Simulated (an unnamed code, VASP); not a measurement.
Two plane-wave programs on MgSi4

File INCAR:

```
SYSTEM = MgSi4
ALGO = Normal ; EDIFF = 1E-6
ENCUT = 600 ; GGA = PE
GGA_COMPAT = .False. ; ISIF = 2
ISMEAR = 0 ; LASPH = .True.
LCHARG = .False. ; LREAL = .False.
LWAVE = .False. ; NBANDS = 17
NELM = 120 ; PREC = Accurate
SIGMA = 0.148
```

KPOINTS

```
k-points
0
Gamma
  4 4 6
  0 0 0
```

Contents of POSCAR:

```
MgSi4
1.0
    1.4544680000      3.3708130000      3.1168740000
    1.4544680000     -3.3708130000      3.1168740000
    2.0017620000      0.0000000000     -3.1168740000
Si Mg
4 1
Direct
    0.5427000000      0.8569000000      0.2029000000
    0.1431000000      0.4573000000      0.7971000000
    0.4573000000      0.1431000000      0.7971000000
    0.8569000000      0.5427000000      0.2029000000
    0.0000000000      0.0000000000      0.0000000000
```

Input for the unnamed code:

```yaml
crystal:
  lattice:
    - [1.454468, 3.370813, 3.116874]
    - [1.454468, -3.370813, 3.116874]
    - [2.001762, 0.0, -3.116874]
  atoms:
    - { symbol: Si, position: [0.5427, 0.8569, 0.2029] }
    - { symbol: Si, position: [0.1431, 0.4573, 0.7971] }
    - { symbol: Si, position: [0.4573, 0.1431, 0.7971] }
    - { symbol: Si, position: [0.8569, 0.5427, 0.2029] }
    - { symbol: Mg, position: [0.0, 0.0, 0.0] }
  symmetry: { tolerance: 0.0003 }
kpoints:
  mp_grid: { grid: [4, 4, 6], shift: [0, 0, 0] }
magnetization:
  spin_polarized: false
scf:
  occupations: { method: gaussian, width: 0.148 }
hamiltonian:
  pseudopotentials: { kind: paw }
  xc: pbe
basis:
  ecutwfc: 420
output:
  forces: true
  stress: true
  eigenvalues: true
```

Alike in both runs: task single point; functional PBE; k mesh 4 × 4 × 6; occupations gaussian, width 0.148 eV; no spin polarisation.

|  | VASP | unnamed code |
| --- | --- | --- |
| version | VASP 6.6.1 | unnamed code |
| potentials or method | VASP PAW PBE potentials, release 64 (Si, Mg), cutoff 600 eV | PAW plane waves |
| valence electrons in the cell | 18 | 26 |

|  | VASP | unnamed code | unnamed code less VASP |
| --- | --- | --- | --- |
| gap on the k mesh at the Fermi level (eV) | none | none | - |
| rms of the force components (eV/Å) | 1.203 | 1.210 | +0.0069 |

Atom by atom the forces differ by 0.007 eV/Å (rms over components). A gap of «none» marks a metal or a gap that the smearing closes. The functional is the same, so the differences come from potentials, cutoffs and numerics. VASP's potentials hold 18 valence electrons a cell and the unnamed code's 26, so a difference there can come from the potentials and not from the codes.

Run times:

|  | unnamed code | VASP |
| --- | --- | --- |
| wall time | 2.2 s | not given |
| run on | 1 thread | 1 core |
| processor | Arm Neoverse V2 | Intel Xeon Platinum 8375C (Ice Lake) |
| launch command | `dft run input.yaml --threads 1 --pin off --max-ram 2560MiB --backend cpu --events-out ev --progress --plain --runs-dir out` | `mpirun -np 1 vasp_std > vasp.out` |

Each time is that of a single run on a shared host, so it is rough. A run may also have computed things that aren't shown. The unnamed code was a development build. These times show the scale of the cost.
